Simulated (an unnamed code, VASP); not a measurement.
## One calculation of Hg2SeO, two programs

```
O Hg Se
1.0
     3.99238    0.00000    0.00000
     0.00000    3.99238    0.00000
     0.00000    0.00000    5.39838
O Hg Se
1 2 1
Direct
  0.00000 0.00000 0.00000
  0.00000 0.50000 0.80509
  0.50000 0.00000 0.19491
  0.50000 0.50000 0.50000
```

Alike in both runs: task single point; functional r2SCAN; k mesh 6 × 6 × 4; occupations fermi-dirac, width 0.02 eV; no spin polarisation.

|  | VASP | unnamed code |
| --- | --- | --- |
| version | VASP 6.6.1 | unnamed code |
| potentials or method | VASP PAW PBE potentials, release 64 (O, Hg, Se) | plane waves, PAW |
| plane-wave cutoff (eV) | 520 | 500 |
| valence electrons in the cell | 36 | 62 |

The unnamed code gave:

```
pressure (GPa)                     : 5.0
rms of the force components (eV/Å) : 0.021
```

Question: What did VASP give for the same quantities?

Answer: Pressure (GPa): 5.8; rms of the force components (eV/Å): 0.003.

VASP's potentials were made for PBE, not for r2SCAN. The functional is the same, so the differences come from potentials, cutoffs and numerics. VASP's potentials hold 36 valence electrons a cell and the unnamed code's 62, so a difference there can come from the potentials and not from the codes.

Spin-orbit coupling is off throughout.

Run times:

|  | VASP | unnamed code |
| --- | --- | --- |
| wall time | not given | 7.9 s |
| run on | 1 core | 2 threads |
| processor | Intel Xeon 6975P-C (Granite Rapids) | Arm Neoverse V2 |
| launch command | `mpirun -np 1 vasp_std > vasp.out` | `dft run input.yaml --threads 2 --pin off --max-ram 2764MiB --backend cpu --events-out ev --progress --plain --runs-dir out` |

Each run was timed once on a shared host, so it is rough. A run may also have computed things that aren't shown. The unnamed code was a development build. These times show the scale of the cost.
